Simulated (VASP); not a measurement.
# NaGa2 (P6/mmm) in VASP: single point with PBE

Aim: the single point of NaGa2 with PBE.

Everything below comes from runs of VASP 6.6.1. Logs are shortened: lines on timing, memory, paths and dates and some standing lists are left out, and cuts for length are marked.

## Step 1: The cell of the first run

The structure is hexagonal, space group P6/mmm (No. 191). The conventional cell has a = 3.826 Å, b = 3.826 Å, c = 4.131 Å, α = 90.00°, β = 90.00°, γ = 120.00°. Within 4.2 Å of Na (site symmetry 6/mmm) lie 12 Ga at 3.02 Å and 8 Na at 3.83 to 4.13 Å. Ga (site symmetry -6m2) has 3 Ga at 2.21 Å within 2.9 Å.

## Step 2: Single point, PBE

File INCAR:

```
PREC     = Accurate       # precision mode
ENCUT    = 500            # plane-wave cutoff, eV
EDIFF    = 1E-6           # SCF threshold, eV
ISMEAR   = 0              # smearing method
SIGMA    = 0.1            # smearing width, eV
LREAL    = F              # projectors in reciprocal space
LASPH    = T              # aspherical terms in the spheres
NELM     = 120            # most SCF steps
ALGO     = Normal         # electronic algorithm
ISIF     = 2              # what is computed and relaxed
LWAVE    = F              # write WAVECAR
LCHARG   = F              # write CHGCAR
GGA      = PE             # functional
NBANDS   = 24             # bands
GGA_COMPAT= F
```

File KPOINTS:

```
regular mesh
0
Gamma
  6 6 4
```

File POSCAR:

```
NaGa2
1.0
    3.8262601513      0.0000000000      0.0000000000
   -1.9131300756      3.3136384925      0.0000000000
    0.0000000000      0.0000000000      4.1313440171
Na Ga
1 2
Direct
    0.0000000000      0.0000000000      0.0000000000
    0.3333333333      0.6666666667      0.5000000000
    0.6666666667      0.3333333333      0.5000000000
```

Potentials or basis: VASP PAW PBE potentials, release 64 (Na_pv, Ga_d).

Command:

```console
cat potpaw_PBE.64/Na_pv/POTCAR potpaw_PBE.64/Ga_d/POTCAR > POTCAR
mpirun -np 1 vasp_std > vasp.out
```

OUTCAR:

```text
PREC = Accurate
   ENCUT = 500
   EDIFF = 1E-6
   ISMEAR = 0
   LREAL = F
   LASPH = T
   NELM = 120
   ISIF = 2
   GGA = PE

 ion  position               nearest neighbor table
   1  0.000  0.000  0.000-
   2  0.333  0.667  0.500-   3 2.21   3 2.21   3 2.21
   3  0.667  0.333  0.500-   2 2.21   2 2.21   2 2.21

  LATTYP: Found a hexagonal cell.
 ALAT       =     3.8262601513
 C/A-ratio  =     1.0797342192

  Lattice vectors:

 A1 = (   3.8262601513,   0.0000000000,   0.0000000000)
 A2 = (  -1.9131300756,   3.3136384925,   0.0000000000)
 A3 = (   0.0000000000,   0.0000000000,   4.1313440171)

Analysis of symmetry for initial positions (statically):
=====================================================================
 Subroutine PRICEL returns:
 Original cell was already a primitive cell.

 Routine SETGRP: Setting up the symmetry group for a
 hexagonal supercell.

 Subroutine GETGRP returns: Found 24 space group operations
 (whereof 24 operations were pure point group operations)
 out of a pool of 24 trial point group operations.

The static configuration has the point symmetry D_6h.

Analysis of symmetry for dynamics (positions and initial velocities):
=====================================================================
 Subroutine PRICEL returns:
 Original cell was already a primitive cell.

 Routine SETGRP: Setting up the symmetry group for a
 hexagonal supercell.

 Subroutine GETGRP returns: Found 24 space group operations
 (whereof 24 operations were pure point group operations)
 out of a pool of 24 trial point group operations.

The dynamic configuration has the point symmetry D_6h.

 Subroutine INISYM returns: Found 24 space group operations
 (whereof 24 operations are pure point group operations),
 and found     1 'primitive' translations

----------------------------------------------------------------------------------------

                                     Primitive cell

  volume of cell :      52.3807

  direct lattice vectors                    reciprocal lattice vectors
     3.826260151  0.000000000  0.000000000     0.261351806  0.150891535  0.000000000
    -1.913130076  3.313638492  0.000000000     0.000000000  0.301783071  0.000000000
     0.000000000  0.000000000  4.131344017     0.000000000  0.000000000  0.242051980

  length of vectors
     3.826260151  3.826260151  4.131344017     0.301783071  0.301783071  0.242051980

  position of ions in fractional coordinates (direct lattice)
     0.000000000  0.000000000  0.000000000
     0.333333333  0.666666667  0.500000000
     0.666666667  0.333333333  0.500000000

  ion indices of the primitive-cell ions
   primitive index   ion index
                 1           1
                 2           2
                 3           3

----------------------------------------------------------------------------------------

 KPOINTS: regular mesh

Automatic generation of k-mesh.
 Grid dimensions read from file:
 generate k-points for:    6    6    4

 Generating k-lattice:

  Cartesian coordinates                     Fractional coordinates (reciprocal lattice)
     0.043558634  0.025148589  0.000000000     0.166666667  0.000000000  0.000000000
     0.000000000  0.050297178  0.000000000     0.000000000  0.166666667  0.000000000
     0.000000000  0.000000000  0.060512995     0.000000000  0.000000000  0.250000000

  Length of vectors
     0.050297178  0.050297178  0.060512995

  Shift w.r.t. Gamma in fractional coordinates (k-lattice)
     0.000000000  0.000000000  0.000000000

 Subroutine IBZKPT returns following result:
 ===========================================

 Found     21 irreducible k-points:

 Following reciprocal coordinates:
            Coordinates               Weight
  0.000000  0.000000  0.000000      1.000000
  0.166667  0.000000  0.000000      6.000000
  0.333333  0.000000  0.000000      6.000000
  0.500000  0.000000  0.000000      3.000000
  0.166667  0.166667  0.000000      6.000000
  0.333333  0.166667  0.000000     12.000000
[... 13 lines left out ...]
  0.333333  0.166667  0.500000     12.000000
  0.333333  0.333333  0.500000      2.000000
   k-points           NKPTS =     21   k-points in BZ     NKDIM =     21   number of bands    NBANDS=     24
   number of dos      NEDOS =    301   number of ions     NIONS =      3
   total plane-waves  NPLWV =  23520
   dimension x,y,z NGX =    28 NGY =   28 NGZ =   30
   dimension x,y,z NGXF=    56 NGYF=   56 NGZF=   60
   ions per type =               1   2
   NGX,Y,Z   is equivalent  to a cutoff of  12.17, 12.17, 12.07 a.u.
   NGXF,Y,Z  is equivalent  to a cutoff of  24.33, 24.33, 24.14 a.u.
 SYSTEM =  unknown system
   PREC   = accura    normal or accurate (medium, high low for compatibility)
   ISTART =      0    job   : 0-new  1-cont  2-samecut
   ICHARG =      2    charge: 1-file 2-atom 10-const
   ISPIN  =      1    spin polarized calculation?
   LNONCOLLINEAR =      F non collinear calculations
   LSORBIT =      F    spin-orbit coupling
   LASPH  =      T    aspherical Exc in radial PAW
   ENCUT  =  500.0 eV  36.75 Ry    6.06 a.u.   6.98  6.98  7.53*2*pi/ulx,y,z
   NELM   =    120;   NELMIN=  2; NELMDL= -5     # of ELM steps
   EDIFF  = 0.1E-05   stopping-criterion for ELM
   LREAL  =      F    real-space projection
   EDIFFG = 0.1E-04   stopping-criterion for IOM
   NSW    =      0    number of steps for IOM
   IBRION =     -1    ionic relax: 0-MD 1-quasi-New 2-CG
   NFREE  =      0    steps in history (QN), initial steepest desc. (CG)
   ISIF   =      2    stress and relaxation
   ISYM   =      2    0-nonsym 1-usesym 2-fastsym
   POTIM  = 0.5000    time-step for ionic-motion
   TEBEG  =    0.0;   TEEND  =   0.0 temperature during run
   PSTRESS=    0.0 pullay stress
   NELECT =      33.0000    total number of electrons
   NUPDOWN=      -1.0000    fix difference up-down
   EMIN   =  10.00;   EMAX   =-10.00  energy-range for DOS
   EFERMI =   0.00;   METHOD = LEGACY
   ISMEAR =     0;   SIGMA  =   0.10  broadening in eV -4-tet -1-fermi 0-gaus
   EFERMI_NEDOS =   21; number of points for ismear=-14 and -15
   IALGO  =     38    algorithm
   IMIX   =      4    mixing-type and parameters
     AMIX     =   0.40;   BMIX     =  1.00
     AMIX_MAG =   1.60;   BMIX_MAG =  1.00
  volume/ion in A,a.u.               =      17.46       117.83
  Fermi-wavevector in a.u.,A,eV,Ry     =   1.403425  2.652088 26.798051  1.969601
  Thomas-Fermi vector in A             =   2.526088
   LORBIT       =      0    0 simple, 1 ext, 2 COOP (PROOUT), +10 PAW based schemes
   GGA     = PE    functional components
   LHFCALC =     F    Hartree Fock is set to
   AEXX    =    0.0000 exact exchange contribution
   IVDW    =     0    specifies the selected vdW correction
   LEPSILON=     F    determine dielectric tensor
   LRPA    =     F    only Hartree local field effects (RPA)
 non-spin polarized calculation
 Gauss-broadening in eV      SIGMA  =   0.10
  energy-cutoff  :      500.00
  volume of cell :       52.38
 maximum number of plane-waves:      1341
 NGX is ok and might be reduce to    28

 number of electron      32.9999989 magnetization

 Free energy of the ion-electron system (eV)
  ---------------------------------------------------
  ext. energy  EPLUGINS =         0.00000000
  ---------------------------------------------------
  free energy    TOTEN  =        -6.16476095 eV

  energy without entropy =       -6.15947097  energy(sigma->0) =       -6.16211596

 E-fermi :   4.3338     XC(G=0): -10.3247

 val. band max:        4.2809630455   @ k =   0.3333   0.0000   0.2500
 cond. band min:       4.4488357169   @ k =   0.3333   0.0000   0.5000
 fundamental gap:      0.1678726713
 Fermi energy:         4.3337540727

 k-point     1 :       0.0000    0.0000    0.0000
  band No.  band energies     occupation
      1     -19.1925      2.00000
      2     -19.1688      2.00000
      3     -19.1688      2.00000
      4     -10.6640      2.00000
      5     -10.4311      2.00000
      6     -10.4311      2.00000
[... 16 lines left out ...]
     23      14.9090      0.00000
     24      17.8522      0.00000

 k-point     2 :       0.1667    0.0000    0.0000
  band No.  band energies     occupation
      1     -19.1916      2.00000
      2     -19.1763      2.00000
      3     -19.1705      2.00000
      4     -10.6646      2.00000
      5     -10.5540      2.00000
      6     -10.5290      2.00000
[... 16 lines left out ...]
     23      15.2391      0.00000
     24      15.9127      0.00000

 k-point     3 :       0.3333    0.0000    0.0000
  band No.  band energies     occupation
      1     -19.1910      2.00000
      2     -19.1896      2.00000
      3     -19.1737      2.00000
      4     -10.7561      2.00000
      5     -10.6909      2.00000
      6     -10.5415      2.00000
[... 16 lines left out ...]
     23      15.5076      0.00000
     24      15.5517      0.00000

 k-point     4 :       0.5000    0.0000    0.0000
  band No.  band energies     occupation
      1     -19.1982      2.00000
      2     -19.1886      2.00000
      3     -19.1753      2.00000
      4     -10.8117      2.00000
      5     -10.7408      2.00000
      6     -10.5208      2.00000
[... 16 lines left out ...]
     23      15.2152      0.00000
     24      16.1382      0.00000

 k-point     5 :       0.1667    0.1667    0.0000
  band No.  band energies     occupation
      1     -19.1901      2.00000
      2     -19.1859      2.00000
      3     -19.1743      2.00000
      4     -10.7626      2.00000
      5     -10.5971      2.00000
      6     -10.5751      2.00000
[... 370 lines left out ...]
 k-point    19 :       0.1667    0.1667    0.5000
  band No.  band energies     occupation
      1     -19.2022      2.00000
      2     -19.1839      2.00000
      3     -19.1735      2.00000
      4     -10.7615      2.00000
      5     -10.5967      2.00000
      6     -10.5697      2.00000
[... 16 lines left out ...]
     23      16.0787      0.00000
     24      16.3860      0.00000

 k-point    20 :       0.3333    0.1667    0.5000
  band No.  band energies     occupation
      1     -19.1992      2.00000
      2     -19.1919      2.00000
      3     -19.1783      2.00000
      4     -10.8742      2.00000
      5     -10.6433      2.00000
      6     -10.5385      2.00000
[... 16 lines left out ...]
     23      17.7407      0.00000
     24      18.4607      0.00000

 k-point    21 :       0.3333    0.3333    0.5000
  band No.  band energies     occupation
      1     -19.1982      2.00000
      2     -19.1873      2.00000
      3     -19.1873      2.00000
      4     -10.9330      2.00000
      5     -10.5749      2.00000
      6     -10.5749      2.00000
[... 16 lines left out ...]
     23      18.2612      0.00000
     24      18.2612      0.00000

------------------------ aborting loop because EDIFF is reached ----------------------------------------

  FORCE on cell =-STRESS in cart. coord.  units (eV):
  Direction    XX          YY          ZZ          XY          YZ          ZX
  --------------------------------------------------------------------------------------
  -------------------------------------------------------------------------------------
  Total       10.8953173     10.8953173      2.5551802      0.0000000      0.0000000     -0.0000000
  in kB      333.2571565    333.2571565     78.1557863      0.0000000      0.0000000     -0.0000000
  external PRESSURE =     248.2233664 kB  Pullay stress =       0.0000000 kB

 VOLUME and BASIS-vectors are now :
 -----------------------------------------------------------------------------
  energy-cutoff  :      500.00
  volume of cell :       52.38
      direct lattice vectors                 reciprocal lattice vectors
     3.826260151  0.000000000  0.000000000     0.261351806  0.150891535  0.000000000
    -1.913130076  3.313638492  0.000000000     0.000000000  0.301783071  0.000000000
     0.000000000  0.000000000  4.131344017     0.000000000  0.000000000  0.242051980

 POSITION                                       TOTAL-FORCE (eV/Angst)
 -----------------------------------------------------------------------------------
      0.00000      0.00000      0.00000        -0.000000      0.000000      0.000000
     -0.00000      2.20909      2.06567         0.000000      0.000000      0.000000
      1.91313      1.10455      2.06567        -0.000000     -0.000000      0.000000
 -----------------------------------------------------------------------------------
    total drift:                               -0.000000      0.000000     -0.000000

  FREE ENERGIE OF THE ION-ELECTRON SYSTEM (eV)
  ---------------------------------------------------
  free  energy   TOTEN  =        -6.1647609502 eV

  energy  without entropy=       -6.1594709689  energy(sigma->0) =       -6.16211596
```

Run time: 41 s. Hardware: 1 thread of Intel Xeon 8481C, shared host; peak memory 0.17 GiB.

What came out:

- Free energy: -6.1648 eV
- Pressure: 24.8 GPa
- Band gap on the k mesh: zero (an odd number of electrons rules out a gap without spin polarisation)

Stress tensor (GPa, compression positive):
```
33.33  0.00  0.00
 0.00 33.33  0.00
 0.00  0.00  7.82
```

Caveat: the k points lie up to 0.38 Å⁻¹ apart, too coarse for converged energies and pressures of a metal.

The gap in the log of VASP goes by the Fermi energy; the results here count the filled bands.